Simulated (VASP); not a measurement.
# SnO2 (P-3m1) in VASP: a series of runs, part 2 of 2

VASP 6.6.1.

**3. Relaxation of shape and atoms at fixed volume, PBE+D3(BJ) (12.49 Å³/atom)**

This run uses another cell than the first one, of 12.49 Å³/atom.

File INCAR:

```
SYSTEM = SnO2
ALGO = Normal
EDIFF = 1E-6
EDIFFG = -0.01
ENCUT = 600
GGA = PE
IBRION = 2
ISIF = 4
ISMEAR = 0
IVDW = 12
LASPH = .TRUE.
LCHARG = .FALSE.
LREAL = .FALSE.
LWAVE = .FALSE.
NELM = 60
NSW = 50
PREC = Accurate
SIGMA = 0.02
```

File KPOINTS:

```
k-points
0
G
  12 12 6
  0 0 0
```

File POSCAR:

```
SnO2
1.0
    3.1695890558      0.0000000000      0.0000000000
   -1.5847945279      2.7449446419      0.0000000000
    0.0000000000      0.0000000000      4.3051582041
Sn O
1 2
Direct
    0.0000000000      0.0000000000      0.5000000000
    0.3333333333      0.6666666667      0.7317371701
    0.6666666667      0.3333333333      0.2682628299
```

Potentials or basis: VASP PAW PBE potentials, release 64 (Sn_d, O).

On the command line:

```
$ cat potpaw_PBE.64/Sn_d/POTCAR potpaw_PBE.64/O/POTCAR > POTCAR
$ mpirun -np 1 vasp_std > vasp.out
```

OUTCAR:

```text
SYSTEM = SnO2
   EDIFF = 1E-6
   EDIFFG = -0.01
   ENCUT = 600
   GGA = PE
   IBRION = 2
   ISIF = 4
   ISMEAR = 0
   IVDW = 12
   LASPH = .TRUE.
   LREAL = .FALSE.
   NELM = 60
   NSW = 50
   PREC = Accurate
 IVDW          = 12

 ion  position               nearest neighbor table
   1  0.000  0.000  0.500-   2 2.08   3 2.08   3 2.08   2 2.08   3 2.08   2 2.08
   2  0.333  0.667  0.732-   1 2.08   1 2.08   1 2.08
   3  0.667  0.333  0.268-   1 2.08   1 2.08   1 2.08

  LATTYP: Found a hexagonal cell.
 ALAT       =     3.1695890558
 C/A-ratio  =     1.3582701506

  Lattice vectors:

 A1 = (   3.1695890558,   0.0000000000,   0.0000000000)
 A2 = (  -1.5847945279,   2.7449446419,   0.0000000000)
 A3 = (   0.0000000000,   0.0000000000,   4.3051582041)

Analysis of symmetry for initial positions (statically):
=====================================================================
 Subroutine PRICEL returns:
 Original cell was already a primitive cell.

 Routine SETGRP: Setting up the symmetry group for a
 hexagonal supercell.

 Subroutine GETGRP returns: Found 12 space group operations
 (whereof 12 operations were pure point group operations)
 out of a pool of 24 trial point group operations.

The static configuration has the point symmetry D_3d.

Analysis of symmetry for dynamics (positions and initial velocities):
=====================================================================
 Subroutine PRICEL returns:
 Original cell was already a primitive cell.

 Routine SETGRP: Setting up the symmetry group for a
 hexagonal supercell.

 Subroutine GETGRP returns: Found 12 space group operations
 (whereof 12 operations were pure point group operations)
 out of a pool of 24 trial point group operations.

The dynamic configuration has the point symmetry D_3d.

 Subroutine INISYM returns: Found 12 space group operations
 (whereof 12 operations are pure point group operations),
 and found     1 'primitive' translations

----------------------------------------------------------------------------------------

                                     Primitive cell

  volume of cell :      37.4564

  direct lattice vectors                    reciprocal lattice vectors
     3.169589056  0.000000000  0.000000000     0.315498313  0.182153036  0.000000000
    -1.584794528  2.744944642  0.000000000     0.000000000  0.364306072  0.000000000
     0.000000000  0.000000000  4.305158204     0.000000000  0.000000000  0.232279501

  length of vectors
     3.169589056  3.169589056  4.305158204     0.364306072  0.364306072  0.232279501

  position of ions in fractional coordinates (direct lattice)
     0.000000000  0.000000000  0.500000000
     0.333333333  0.666666667  0.731737170
     0.666666667  0.333333333  0.268262830

  ion indices of the primitive-cell ions
   primitive index   ion index
                 1           1
                 2           2
                 3           3

----------------------------------------------------------------------------------------

 KPOINTS: k-points

Automatic generation of k-mesh.
 Grid dimensions read from file:
 generate k-points for:   12   12    6

 Generating k-lattice:

  Cartesian coordinates                     Fractional coordinates (reciprocal lattice)
     0.026291526  0.015179420  0.000000000     0.083333333  0.000000000  0.000000000
     0.000000000  0.030358839  0.000000000     0.000000000  0.083333333  0.000000000
     0.000000000  0.000000000  0.038713250     0.000000000  0.000000000  0.166666667

  Length of vectors
     0.030358839  0.030358839  0.038713250

  Shift w.r.t. Gamma in fractional coordinates (k-lattice)
     0.000000000  0.000000000  0.000000000

 Subroutine IBZKPT returns following result:
 ===========================================

 Found    100 irreducible k-points:

 Following reciprocal coordinates:
            Coordinates               Weight
  0.000000  0.000000  0.000000      1.000000
  0.083333  0.000000  0.000000      6.000000
  0.166667  0.000000  0.000000      6.000000
  0.250000  0.000000  0.000000      6.000000
  0.333333  0.000000  0.000000      6.000000
  0.416667  0.000000  0.000000      6.000000
[... 16 lines left out ...]
  0.166667  0.000000  0.166667      6.000000
  0.000000  0.166667  0.166667      6.000000
 [... further k-points ...]
   k-points           NKPTS =    100   k-points in BZ     NKDIM =    100   number of bands    NBANDS=     17
   number of dos      NEDOS =    301   number of ions     NIONS =      3
   total plane-waves  NPLWV =  28224
   dimension x,y,z NGX =    28 NGY =   28 NGZ =   36
   dimension x,y,z NGXF=    56 NGYF=   56 NGZF=   72
   ions per type =               1   2
   NGX,Y,Z   is equivalent  to a cutoff of  14.69, 14.69, 13.90 a.u.
   NGXF,Y,Z  is equivalent  to a cutoff of  29.37, 29.37, 27.80 a.u.
 SYSTEM =  SnO2
   PREC   = accura    normal or accurate (medium, high low for compatibility)
   ISTART =      0    job   : 0-new  1-cont  2-samecut
   ICHARG =      2    charge: 1-file 2-atom 10-const
   ISPIN  =      1    spin polarized calculation?
   LNONCOLLINEAR =      F non collinear calculations
   LSORBIT =      F    spin-orbit coupling
   LASPH  =      T    aspherical Exc in radial PAW
   ENCUT  =  600.0 eV  44.10 Ry    6.64 a.u.   6.33  6.33  8.60*2*pi/ulx,y,z
   NELM   =     60;   NELMIN=  2; NELMDL= -5     # of ELM steps
   EDIFF  = 0.1E-05   stopping-criterion for ELM
   LREAL  =      F    real-space projection
   EDIFFG = -.1E-01   stopping-criterion for IOM
   NSW    =     50    number of steps for IOM
   IBRION =      2    ionic relax: 0-MD 1-quasi-New 2-CG
   NFREE  =      1    steps in history (QN), initial steepest desc. (CG)
   ISIF   =      4    stress and relaxation
   ISYM   =      2    0-nonsym 1-usesym 2-fastsym
   POTIM  = 0.5000    time-step for ionic-motion
   TEBEG  =    0.0;   TEEND  =   0.0 temperature during run
   PSTRESS=    0.0 pullay stress
   NELECT =      26.0000    total number of electrons
   NUPDOWN=      -1.0000    fix difference up-down
   EMIN   =  10.00;   EMAX   =-10.00  energy-range for DOS
   EFERMI =   0.00;   METHOD = LEGACY
   ISMEAR =     0;   SIGMA  =   0.02  broadening in eV -4-tet -1-fermi 0-gaus
   EFERMI_NEDOS =   21; number of points for ismear=-14 and -15
   IALGO  =     38    algorithm
   IMIX   =      4    mixing-type and parameters
     AMIX     =   0.40;   BMIX     =  1.00
     AMIX_MAG =   1.60;   BMIX_MAG =  1.00
  volume/ion in A,a.u.               =      12.49        84.26
  Fermi-wavevector in a.u.,A,eV,Ry     =   1.449519  2.739195 28.587293  2.101107
  Thomas-Fermi vector in A             =   2.567237
   LORBIT       =      0    0 simple, 1 ext, 2 COOP (PROOUT), +10 PAW based schemes
   GGA     = PE    functional components
   LHFCALC =     F    Hartree Fock is set to
   AEXX    =    0.0000 exact exchange contribution
   IVDW    =    12    specifies the selected vdW correction
   LEPSILON=     F    determine dielectric tensor
   LRPA    =     F    only Hartree local field effects (RPA)
 conjugate gradient relaxation of ions
 non-spin polarized calculation
 Gauss-broadening in eV      SIGMA  =   0.02
  energy-cutoff  :      600.00
  volume of cell :       37.46
 maximum number of plane-waves:      1265
 NGX is ok and might be reduce to    28

--------------------------------------- Ionic step        1  -------------------------------------------

 number of electron      26.0000006 magnetization

 Free energy of the ion-electron system (eV)
  ---------------------------------------------------
  ext. energy  EPLUGINS =         0.00000000
  ---------------------------------------------------
  free energy    TOTEN  =       -18.01419170 eV

  energy without entropy =      -18.01419170  energy(sigma->0) =      -18.01419170

------------------------ aborting loop because EDIFF is reached ----------------------------------------

 Edisp (eV)   -0.62970

 E8    (eV) :    -0.2508
[... 196 lines left out ...]
--------------------------------------- Ionic step        6  -------------------------------------------

 number of electron      26.0000001 magnetization

 Free energy of the ion-electron system (eV)
  ---------------------------------------------------
  ext. energy  EPLUGINS =         0.00000000
  ---------------------------------------------------
  free energy    TOTEN  =       -18.03298388 eV

  energy without entropy =      -18.03298388  energy(sigma->0) =      -18.03298388

 E-fermi :   5.5476     XC(G=0): -10.9933

 val. band max:        5.4411374759   @ k =   0.0000   0.0000   0.0000
 cond. band min:       6.9628031678   @ k =   0.0000   0.0000   0.0000
 fundamental gap:      1.5216656919
 Fermi energy:         5.5475718499

 k-point     1 :       0.0000    0.0000    0.0000
  band No.  band energies     occupation
      1     -14.9381      2.00000
      2     -14.6714      2.00000
      3     -14.6714      2.00000
      4     -14.4686      2.00000
      5     -14.4686      2.00000
      6     -13.1138      2.00000
[... 457 lines left out ...]
      4     -14.5131      2.00000
      5     -14.4654      2.00000
      6     -12.8337      2.00000
[... 9 lines left out ...]
     16      15.1090      0.00000
     17      17.1538      0.00000

 [... further k-points ...]

------------------------ aborting loop because EDIFF is reached ----------------------------------------

 Edisp (eV)   -0.63168

 E8    (eV) :    -0.2520
[... 26 lines left out ...]
  FREE ENERGIE OF THE ION-ELECTRON SYSTEM (eV)
  ---------------------------------------------------
  free  energy   TOTEN  =       -18.6646673377 eV

  energy  without entropy=      -18.6646673377  energy(sigma->0) =      -18.66466734

 reached required accuracy - stopping structural energy minimisation
```

CONTCAR:

```text
SnO2
   1.00000000000000
     3.2010734118190141   -0.0000000000000000    0.0000000000000000
    -1.6005367059095070    2.7722108940383929    0.0000000000000000
     0.0000000000000000   -0.0000000000000000    4.2208873767927058
  Sn              O
     1     2
Direct
     0.0000000000000000    0.0000000000000000    0.5000000000000000
     0.3333333332999970    0.6666666667000030    0.7385258439353013
     0.6666666667000030    0.3333333332999970    0.2614741560646988

  0.00000000E+00  0.00000000E+00  0.00000000E+00
  0.00000000E+00  0.00000000E+00  0.00000000E+00
  0.00000000E+00  0.00000000E+00  0.00000000E+00
```

Run time: 3.1 min. Hardware: 1 thread of Oxide Virtual Turin-like, shared host; peak memory 0.2 GiB.

What came out:

```
Free energy                : -18.6647 eV
Energy gained by relaxing  : 6.9 meV/atom
Ionic steps                : 6
Pressure after relaxing    : 4.5 GPa
Band gap on the k mesh     : 1.52 eV
Dispersion energy per atom : -0.211 eV
```

The path:
| step | energy change (eV) | largest force (eV/Å) | pressure (GPa) | volume (Å³) |
| --- | --- | --- | --- | --- |
| 1 | 0.0000 | 0.4174 | 9.22 | 37.46 |
| 2 | -0.0174 | 0.1198 | 6.32 | 37.46 |
| 3 | -0.0202 | 0.0641 | 4.53 | 37.46 |
| 4 | -0.0202 | 0.0527 | 4.63 | 37.46 |
| 5 | -0.0207 | 0.0140 | 4.58 | 37.46 |
| 6 | -0.0208 | 0.0006 | 4.54 | 37.46 |

Final structure:
```xyz
3
Lattice="3.2011 0.0000 0.0000 -1.6005 2.7722 0.0000 0.0000 0.0000 4.2209" Properties=species:S:1:pos:R:3 pbc="T T T"
Sn    0.0000    0.0000    2.1104
O     0.0000    1.8481    3.1172
O     1.6005    0.9241    1.1037
```

Caveat: spin-orbit coupling is left out, which moves the levels of the heavy elements.

**4. Relaxation of shape and atoms at fixed volume, PBE+D3(BJ) (12.90 Å³/atom)**

This run uses another cell than the first one, of 12.90 Å³/atom.

File INCAR:

```
PREC     = Accurate       # precision mode
ENCUT    = 600            # plane-wave cutoff, eV
EDIFF    = 1E-7           # SCF threshold, eV
ISMEAR   = 0              # smearing method
SIGMA    = 0.02           # smearing width, eV
LREAL    = False          # projectors in reciprocal space
LASPH    = True           # aspherical terms in the spheres
NELM     = 80             # most SCF steps
ALGO     = Normal         # electronic algorithm
ISIF     = 4              # what is computed and relaxed
LWAVE    = False          # write WAVECAR
LCHARG   = False          # write CHGCAR
GGA      = PE             # functional
IVDW     = 12             # dispersion correction
IBRION   = 2              # ionic algorithm
NSW      = 50             # ionic steps
EDIFFG   = -0.01          # ionic threshold
```

File KPOINTS:

```
Automatic mesh
0
Gamma
  12 12 6
```

File POSCAR:

```
SnO2
1.0
    3.1775667890      0.0000000000      0.0000000000
   -1.5887833945      2.7518535615      0.0000000000
    0.0000000000      0.0000000000      4.4247844422
Sn O
1 2
Direct
    0.0000000000      0.0000000000      0.5000000000
    0.3333333333      0.6666666667      0.7258502191
    0.6666666667      0.3333333333      0.2741497809
```

On the command line:

```
$ cat potpaw_PBE.64/Sn_d/POTCAR potpaw_PBE.64/O/POTCAR > POTCAR
$ mpirun -np 1 vasp_std > vasp.out
```

It took 4.6 min on 1 thread of Oxide Virtual Turin-like, shared host; peak memory 0.21 GiB.

The run converged. Its results:

* Free energy: -18.6939 eV
* Energy gained by relaxing: 6.9 meV/atom
* Ionic steps: 6
* Pressure after relaxing: 2.4 GPa
* Band gap on the k mesh: 1.62 eV (least direct gap 1.62 eV)
* Dispersion energy per atom: -0.203 eV

The path:
| step | energy change (eV) | largest force (eV/Å) | pressure (GPa) | volume (Å³) |
| --- | --- | --- | --- | --- |
| 1 | 0.0000 | 0.4058 | 7.11 | 38.69 |
| 2 | -0.0170 | 0.1302 | 4.31 | 38.69 |
| 3 | -0.0202 | 0.0647 | 2.38 | 38.69 |
| 4 | -0.0202 | 0.0508 | 2.51 | 38.69 |
| 5 | -0.0207 | 0.0121 | 2.44 | 38.69 |
| 6 | -0.0207 | 0.0005 | 2.41 | 38.69 |

Final structure:
```
CELL_PARAMETERS angstrom
3.20948 0.00000 0.00000
-1.60474 2.77949 0.00000
0.00000 0.00000 4.33722
ATOMIC_POSITIONS crystal
Sn 0.00000 0.00000 0.50000
O 0.33333 0.66667 0.73267
O 0.66667 0.33333 0.26733
```

Levels at points of the mesh, in eV from the valence-band top:
```tsv
k point	band 11	band 12	band 13	band 14	band 15	band 16
(0.00, 0.00, 0.00)	-1.19	-1.19	-0.01	1.62	5.70	11.11
(0.50, 0.00, 0.00)	-2.04	-0.59	-0.55	5.24	7.37	10.76
(0.00, 0.00, 0.50)	-1.63	-1.04	-1.04	3.49	5.39	11.00
(0.50, 0.00, 0.50)	-1.16	-0.95	-0.59	5.11	6.76	10.28
```

Caveat: spin-orbit coupling is left out, which moves the levels of the heavy elements. A k mesh can miss the band edges.

**5. The runs side by side**

```csv
cell,gap on the mesh (eV),pressure (GPa)
"relaxed from a = 3.160, b = 3.160, c = 4.188 Å, angles 90.0, 90.0, 120.0°, 3 atoms, atomic positions A",1.43,7.4
"relaxed from a = 3.170, b = 3.170, c = 4.305 Å, angles 90.0, 90.0, 120.0°, 3 atoms, atomic positions B",1.52,4.5
"relaxed from a = 3.178, b = 3.178, c = 4.425 Å, angles 90.0, 90.0, 120.0°, 3 atoms, atomic positions C",1.62,2.4
```

Alike in all rows: task relaxation of shape and atoms at fixed volume; level PBE+D3(BJ); potentials or basis VASP PAW PBE potentials, release 64 (Sn_d, O); no spin polarisation; k mesh 12 × 12 × 6; cutoff (eV) 600; smearing gaussian 0.02 eV.

Caveats: spin-orbit coupling is left out, which moves the levels of the heavy elements.

Absolute energies hang on the potentials; compare differences alone.
